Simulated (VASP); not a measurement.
# MnO (P6_3mc) in VASP: further runs, part 2 of 2

VASP 6.6.1.

## Step 4: Single point, r2SCAN+U, collinear spin

File POSCAR:

```
MnO
1.0
    3.3717009300      0.0000000000      0.0000000000
   -1.6858504600      2.9199786600      0.0000000000
    0.0000000000      0.0000000000      5.3855000000
Mn O
2 2
Direct
    0.3333333300      0.6666666700      0.0109600000
    0.6666666700      0.3333333300      0.5109600000
    0.3333333300      0.6666666700      0.3754700000
    0.6666666700      0.3333333300      0.8754700000
```

File INCAR.step1:

```
SYSTEM = MnO
  ALGO = Normal
  EDIFF = 1E-4
  ENCUT = 520
  GGA = PE
  ISMEAR = -1
  ISPIN = 2
  LASPH = .TRUE.
  LCHARG = .FALSE.
  LDAU = .TRUE.
  LDAUJ = 0 0
  LDAUL = 2 -1
  LDAUTYPE = 2
  LDAUU = 2.4 0
  LMAXMIX = 4
  LREAL = .FALSE.
  LWAVE = .TRUE.
  MAGMOM = 4.5 0 0 0
  NBANDS = 31
  NELM = 150
  PREC = Accurate
  SIGMA = 0.05
```

File INCAR.step2:

```
SYSTEM = MnO
  ALGO = Normal
  EDIFF = 1E-6
  ENCUT = 520
  ISIF = 2
  ISMEAR = -1
  ISPIN = 2
  ISTART = 1
  LASPH = .TRUE.
  LCHARG = .FALSE.
  LDAU = .TRUE.
  LDAUJ = 0 0
  LDAUL = 2 -1
  LDAUPRINT = 1
  LDAUTYPE = 2
  LDAUU = 2.4 0
  LMAXMIX = 4
  LMIXTAU = .TRUE.
  LORBIT = 11
  LREAL = .FALSE.
  LWAVE = .FALSE.
  MAGMOM = 4.5 0 0 0
  METAGGA = R2SCAN
  NBANDS = 31
  NELM = 150
  PREC = Accurate
  SIGMA = 0.05
```

File KPOINTS:

```
k-points
0
G
  6 6 4
  0 0 0
```

Potentials or basis: VASP PAW PBE potentials, release 64 (Mn_pv, O).

Run with:

```sh
$ cat potpaw_PBE.64/Mn_pv/POTCAR potpaw_PBE.64/O/POTCAR > POTCAR
$ cp INCAR.step1 INCAR
$ mpirun -np 1 vasp_std > vasp.out
$ cp INCAR.step2 INCAR
$ mpirun -np 1 vasp_std > vasp.out
```

OUTCAR:

```text
SYSTEM = MnO
   EDIFF = 1E-6
   ENCUT = 520
   ISIF = 2
   ISMEAR = -1
   ISPIN = 2
   ISTART = 1
   LASPH = .TRUE.
   LORBIT = 11
   LREAL = .FALSE.
   METAGGA = R2SCAN
   NELM = 150
   PREC = Accurate

 ion  position               nearest neighbor table
   1  0.333  0.667  0.011-   3 1.96   4 2.08   4 2.08   4 2.08
   2  0.667  0.333  0.511-   4 1.96   3 2.08   3 2.08   3 2.08
   3  0.333  0.667  0.375-   1 1.96   2 2.08   2 2.08   2 2.08
   4  0.667  0.333  0.875-   2 1.96   1 2.08   1 2.08   1 2.08

  LATTYP: Found a hexagonal cell.
 ALAT       =     3.3717009300
 C/A-ratio  =     1.5972650338

  Lattice vectors:

 A1 = (   3.3717009300,   0.0000000000,   0.0000000000)
 A2 = (  -1.6858504600,   2.9199786600,   0.0000000000)
 A3 = (   0.0000000000,   0.0000000000,   5.3855000000)

Analysis of symmetry for initial positions (statically):
=====================================================================
 Subroutine PRICEL returns:
 Original cell was already a primitive cell.

 Routine SETGRP: Setting up the symmetry group for a
 hexagonal supercell.

 Subroutine GETGRP returns: Found 12 space group operations
 (whereof  6 operations were pure point group operations)
 out of a pool of 24 trial point group operations.

The static configuration has the point symmetry C_3v.
 The point group associated with its full space group is C_6v.

Analysis of symmetry for dynamics (positions and initial velocities):
=====================================================================
 Subroutine PRICEL returns:
 Original cell was already a primitive cell.

 Routine SETGRP: Setting up the symmetry group for a
 hexagonal supercell.

 Subroutine GETGRP returns: Found 12 space group operations
 (whereof  6 operations were pure point group operations)
 out of a pool of 24 trial point group operations.

The dynamic configuration has the point symmetry C_3v.
 The point group associated with its full space group is C_6v.

Analysis of structural, dynamic, and magnetic symmetry:
=====================================================================
 Subroutine PRICEL returns:
 Original cell was already a primitive cell.

 Routine SETGRP: Setting up the symmetry group for a
 hexagonal supercell.

 Subroutine GETGRP returns: Found  6 space group operations
 (whereof  6 operations were pure point group operations)
 out of a pool of 24 trial point group operations.

The overall configuration has the point symmetry C_3v.

 Subroutine INISYM returns: Found  6 space group operations
 (whereof  6 operations are pure point group operations),
 and found     1 'primitive' translations

----------------------------------------------------------------------------------------

                                     Primitive cell

[... 176 lines left out ...]
 -0.0000 -0.0000  0.1035  0.0000  0.0000
 -0.4131  0.0000  0.0000  0.6432 -0.0000
 -0.0000 -0.4131  0.0000 -0.0000  0.3329

spin component  2

  0.6377 -0.0000 -0.0000  0.4071 -0.0000
 -0.0000  0.3743  0.0000  0.0000  0.4071
 -0.0000  0.0000  0.9259 -0.0000  0.0000
  0.4071  0.0000 -0.0000  0.3743  0.0000
 -0.0000  0.4071  0.0000  0.0000  0.6377

 occupancies and eigenvectors

  o =  0.0468  v = -0.6180  0.3755 -0.0000 -0.4280  0.5421  0.0000  0.0000  0.0000  0.0000  0.0000      0.0000  0.0000  0.0000  0.0000  0.0000  0.0000  0.0000  0.0000  0.0000  0.0000
  o =  0.0468  v = -0.5421 -0.4280 -0.0000 -0.3755 -0.6180  0.0000  0.0000  0.0000  0.0000  0.0000      0.0000  0.0000  0.0000  0.0000  0.0000  0.0000  0.0000  0.0000  0.0000  0.0000
  o =  0.0781  v =  0.0000  0.0000  0.0000  0.0000  0.0000  0.4422  0.5333  0.0000 -0.6079 -0.3880      0.0000  0.0000  0.0000  0.0000  0.0000  0.0000  0.0000  0.0000  0.0000  0.0000
  o =  0.0781  v =  0.0000  0.0000  0.0000  0.0000  0.0000 -0.3880  0.6079 -0.0000  0.5333 -0.4422      0.0000  0.0000  0.0000  0.0000  0.0000  0.0000  0.0000  0.0000  0.0000  0.0000
  o =  0.1035  v =  0.0000 -0.0000 -1.0000  0.0000 -0.0000  0.0000  0.0000  0.0000  0.0000  0.0000      0.0000  0.0000  0.0000  0.0000  0.0000  0.0000  0.0000  0.0000  0.0000  0.0000
  o =  0.9259  v =  0.0000  0.0000  0.0000  0.0000  0.0000 -0.0000  0.0000 -1.0000 -0.0000  0.0000      0.0000  0.0000  0.0000  0.0000  0.0000  0.0000  0.0000  0.0000  0.0000  0.0000
  o =  0.9294  v = -0.4280 -0.5421  0.0000  0.6180  0.3755  0.0000  0.0000  0.0000  0.0000  0.0000      0.0000  0.0000  0.0000  0.0000  0.0000  0.0000  0.0000  0.0000  0.0000  0.0000
  o =  0.9294  v =  0.3755 -0.6180 -0.0000 -0.5421  0.4280  0.0000  0.0000  0.0000  0.0000  0.0000      0.0000  0.0000  0.0000  0.0000  0.0000  0.0000  0.0000  0.0000  0.0000  0.0000
  o =  0.9339  v =  0.0000  0.0000  0.0000  0.0000  0.0000  0.6079 -0.3880 -0.0000  0.4422 -0.5333      0.0000  0.0000  0.0000  0.0000  0.0000  0.0000  0.0000  0.0000  0.0000  0.0000
  o =  0.9339  v =  0.0000  0.0000  0.0000  0.0000  0.0000 -0.5333 -0.4422  0.0000 -0.3880 -0.6079      0.0000  0.0000  0.0000  0.0000  0.0000  0.0000  0.0000  0.0000  0.0000  0.0000

 number of electron      38.0000000 magnetization       3.9995027

 Free energy of the ion-electron system (eV)
  ---------------------------------------------------
  ext. energy  EPLUGINS =         0.00000000
  ---------------------------------------------------
  free energy    TOTEN  =       -45.12780364 eV

  energy without entropy =      -45.12678686  energy(sigma->0) =      -45.12729525

 E-fermi :   5.3311     XC(G=0): -11.2447

 val. band max:        5.3045601259   @ k =   0.0000   0.0000   0.0000
 cond. band min:       5.4958507027   @ k =   0.0000   0.0000   0.0000
 fundamental gap:      0.1912905769
 Fermi energy:         5.3311026473

 spin component 1

 k-point     1 :       0.0000    0.0000    0.0000
  band No.  band energies     occupation
      1     -47.0786      1.00000
      2     -47.0785      1.00000
      3     -47.0525      1.00000
      4     -43.4087      1.00000
      5     -43.4087      1.00000
      6     -43.3433      1.00000
[... 805 lines left out ...]
     30      14.6829      0.00000
     31      19.1623      0.00000
 Fermi energy:         5.3311026473

 spin component 2

 k-point     1 :       0.0000    0.0000    0.0000
  band No.  band energies     occupation
      1     -44.6441      1.00000
      2     -44.6441      1.00000
      3     -44.5267      1.00000
      4     -40.7475      1.00000
      5     -40.7355      1.00000
      6     -40.7353      1.00000
[... 805 lines left out ...]
     30      15.7677      0.00000
     31      19.6379      0.00000

------------------------ aborting loop because EDIFF is reached ----------------------------------------

  FORCE on cell =-STRESS in cart. coord.  units (eV):
  Direction    XX          YY          ZZ          XY          YZ          ZX
  --------------------------------------------------------------------------------------
  -------------------------------------------------------------------------------------
  Total       -0.4409064     -0.4409064      2.4195498     -0.0000000      0.0000000     -0.0000000
  in kB      -13.3230075    -13.3230075     73.1122923     -0.0000000      0.0000000     -0.0000000
  external PRESSURE =      15.4887591 kB  Pullay stress =       0.0000000 kB

 VOLUME and BASIS-vectors are now :
 -----------------------------------------------------------------------------
  energy-cutoff  :      520.00
  volume of cell :       53.02
      direct lattice vectors                 reciprocal lattice vectors
     3.371700930  0.000000000  0.000000000     0.296586210  0.171234128  0.000000000
    -1.685850460  2.919978660  0.000000000     0.000000000  0.342468256  0.000000000
     0.000000000  0.000000000  5.385500000     0.000000000  0.000000000  0.185683781

 POSITION                                       TOTAL-FORCE (eV/Angst)
 -----------------------------------------------------------------------------------
     -0.00000      1.94665      0.05903        -0.000000     -0.000000     -0.687035
      1.68585      0.97333      2.75178         0.000000     -0.000000     -0.770994
     -0.00000      1.94665      2.02209        -0.000000      0.000000      0.978266
      1.68585      0.97333      4.71484         0.000000      0.000000      0.479764
 -----------------------------------------------------------------------------------
    total drift:                                0.000004     -0.000003     -0.038966

  FREE ENERGIE OF THE ION-ELECTRON SYSTEM (eV)
  ---------------------------------------------------
  free  energy   TOTEN  =       -45.1278036426 eV

  energy  without entropy=      -45.1267868585  energy(sigma->0) =      -45.12729525

 total charge

# of ion       s       p       d       tot
------------------------------------------
    1        0.247   6.222   4.958  11.427
    2        0.235   6.218   4.983  11.437
    3        1.557   3.489   0.000   5.046
    4        1.555   3.503   0.000   5.058
--------------------------------------------------
tot          3.594  19.432   9.941  32.967

 magnetization (x)

# of ion       s       p       d       tot
------------------------------------------
    1        0.027   0.050   4.452   4.530
    2       -0.002  -0.002  -0.893  -0.896
    3        0.009  -0.001   0.000   0.007
    4        0.011   0.102   0.000   0.113
--------------------------------------------------
tot          0.045   0.149   3.559   3.753
```

Wall time 5.4 min (1 thread of Intel Xeon 8481C, shared host); peak memory 0.24 GiB.

Results:

```
Free energy                                           : -45.1278 eV
Pressure                                              : 1.5 GPa
Largest force                                         : 0.978 eV/Å
Band gap on the k mesh                                : zero (filled and empty bands touch)
Net moment                                            : 4.00 μB per cell
Site moments                                          : Mn +4.53, -0.90; O +0.01, +0.11 μB
Valence electrons inside the program's atomic spheres : Mn 11.43, 11.44; O 5.05, 5.06
```

Forces in eV/Å, atoms in the order of the input:
```
Mn   0.000  0.000 -0.687
Mn   0.000  0.000 -0.771
O    0.000  0.000  0.978
O    0.000  0.000  0.480
```

Levels at points of the mesh, in eV from the Fermi level:
Spin up:
```tsv
k point	band 17	band 18	band 19	band 20	band 21	band 22	band 23	band 24	band 25	band 26
(0.00, 0.00, 0.00)	-1.85	-1.70	-1.70	-0.45	-0.03	-0.03	2.87	2.87	3.34	5.10
(0.50, 0.00, 0.00)	-3.07	-2.89	-2.45	-2.00	-0.57	2.53	2.66	2.95	5.23	5.47
(0.00, 0.00, 0.50)	-1.86	-1.22	-1.22	-0.42	-0.42	1.72	1.96	2.85	2.85	4.12
(0.50, 0.00, 0.50)	-3.13	-2.57	-1.92	-1.52	-0.94	2.36	2.99	3.12	4.90	5.44
```
Spin down:
| k point | band 15 | band 16 | band 17 | band 18 | band 19 | band 20 |
| --- | --- | --- | --- | --- | --- | --- |
| (0.00, 0.00, 0.00) | -2.38 | -2.38 | -1.29 | 0.16 | 3.32 | 3.32 |
| (0.50, 0.00, 0.00) | -2.79 | -2.45 | -2.11 | 1.59 | 3.04 | 3.16 |
| (0.00, 0.00, 0.50) | -2.34 | -2.34 | -1.21 | 2.29 | 2.52 | 3.44 |
| (0.50, 0.00, 0.50) | -2.77 | -2.49 | -1.29 | 1.79 | 2.87 | 3.19 |

Eigenvalues of the final occupation matrices:
```
    site  spin  trace               eigenvalues
site 1 d     1   4.72  0.94 0.94 0.94 0.95 0.95
site 1 d     2   0.26  0.03 0.03 0.06 0.06 0.09
site 2 d     1   2.06  0.05 0.05 0.10 0.93 0.93
site 2 d     2   2.95  0.08 0.08 0.93 0.93 0.93
```

Caveat: the stress differs along the axes, from -1 to 7 GPa; the PAW data sets were made with another functional, which shifts forces and pressure a little.

## Step 5: Summary

| spin | gap on the mesh (eV) | pressure (GPa) | moment (μB) | largest force (eV/Å) |
| --- | --- | --- | --- | --- |
| collinear, ferromagnetic start | 0.16 | 6.9 | 10.00 | 0.89 |
| collinear, antiferromagnetic start | 0.85 | 3.9 | 0.00 | 0.63 |
| collinear | none | 1.5 | 4.00 | 0.98 |

Alike in all rows: task single point; level r2SCAN+U; potentials or basis VASP PAW PBE potentials, release 64 (Mn_pv, O); Mn d U = 2.4 eV; cell as given; k mesh 6 × 6 × 4; cutoff (eV) 520; smearing fermi-dirac 0.05 eV.

Caveats: the PAW data sets were made with another functional, which shifts forces and pressure a little; the stress differs along the axes, from 4 to 13 GPa (at least some runs); the run started ferromagnetic, and an antiferromagnetic order may lie lower in energy (at least some runs); the stress differs along the axes, from 2 to 8 GPa (at least some runs); the stress differs along the axes, from -1 to 7 GPa (at least some runs).

Absolute energies hang on the potentials; compare differences alone.

The gap in the log of VASP goes by the Fermi energy; the results here count the filled bands.